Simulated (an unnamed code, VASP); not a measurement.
**One calculation of LaPPt3, two programs**

```
CELL_PARAMETERS angstrom
5.81744 0.00000 0.00000
0.00000 5.81744 0.00000
0.00000 0.00000 5.53916
ATOMIC_POSITIONS crystal
La 0.00000 0.00000 0.00000
La 0.50000 0.50000 0.00000
P 0.00000 0.50000 0.72845
P 0.50000 0.00000 0.27155
Pt 0.00000 0.50000 0.14291
Pt 0.50000 0.00000 0.85709
Pt 0.25000 0.25000 0.50000
Pt 0.25000 0.75000 0.50000
Pt 0.75000 0.75000 0.50000
Pt 0.75000 0.25000 0.50000
```

Alike in both runs: functional PBE; k mesh 6 × 6 × 6; occupations gaussian, width 0.1 eV; no spin polarisation.

The unnamed code relaxed the structure, and its values are those at the end. VASP's run is a single point on that final structure, the one shown.

```csv
,VASP,unnamed code
version,VASP 6.6.1,unnamed code
potentials or method,"VASP PAW PBE potentials, release 64 (La, P, Pt)","scalar-relativistic, plane waves, PAW"
plane-wave cutoff (eV),520,420
valence electrons in the cell,92,140
```

|  | VASP | unnamed code | unnamed code less VASP |
| --- | --- | --- | --- |
| gap on the k mesh at the Fermi level (eV) | none | none | - |
| pressure (GPa) | -0.3 | 0.0 | +0.27 |

A gap of «none» marks a metal or a gap that the smearing closes. VASP's potentials hold 92 valence electrons a cell and the unnamed code's 140, so a difference there can come from the potentials and not from the codes.

Neither program's run includes spin-orbit coupling.

Time and hardware:

- unnamed code: 88 s of wall time on 4 threads of an Arm Neoverse V1, started by `dft run input.yaml --threads 4 --pin off --max-ram 10240MiB --backend cpu --events-out ev --progress --plain --runs-dir out`.

Each run was timed once on a shared host, so it is rough. The unnamed code's time covers its whole relaxation, of 5 steps. The unnamed code was a development build.
